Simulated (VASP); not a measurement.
Wanted: the native input for a VASP 6.6.1 run.

```yaml
Task: single point
Functional: LDA
Potentials_or_basis: VASP PAW LDA potentials, release 64 (Al, N)
Cutoff: 600 eV
k_mesh: 10 × 10 × 10
Occupations: gaussian, width 0.01 eV
Spin: no spin polarisation
Dipole_correction: no
Further_INCAR_settings: ALGO = Normal; EDIFF = 1e-06; NBANDS = 11; ISYM = 0
```

The structure of AlN lies in POSCAR:

```
AlN
1.0
    0.0000000000      2.1455757932      2.1455757932
    2.1455757932      0.0000000000      2.1455757932
    2.1455757932      2.1455757932      0.0000000000
Al N
1 1
Direct
    0.0000000000      0.0000000000      0.0000000000
    0.7500000000      0.7500000000      0.7500000000
```

These files were run (other wordings do the same):

INCAR

```
PREC = Accurate
ENCUT = 600
EDIFF = 1E-6
ISMEAR = 0
SIGMA = 0.01
LREAL = False
LASPH = True
NELM = 120
ALGO = Normal
ISIF = 2
LWAVE = False
LCHARG = False
GGA = CA
ISYM = 0
NBANDS = 11
GGA_COMPAT = False
```

KPOINTS

```
Automatic mesh
0
Gamma
  10 10 10
```

Potentials or basis: VASP PAW LDA potentials, release 64 (Al, N).

Run with:

```console
$ cat potpaw_LDA.64/Al/POTCAR potpaw_LDA.64/N/POTCAR > POTCAR
$ mpirun -np 1 vasp_std > vasp.out
```

Results of the run:

```
Pressure               : 8.7 GPa
Band gap on the k mesh : 3.24 eV (least direct gap 4.72 eV)
```

Caveat: the cell stands under pressure.

Wall time 48 s on 1 thread of Intel Xeon 8481C, on a shared host, peak memory 0.23 GiB.
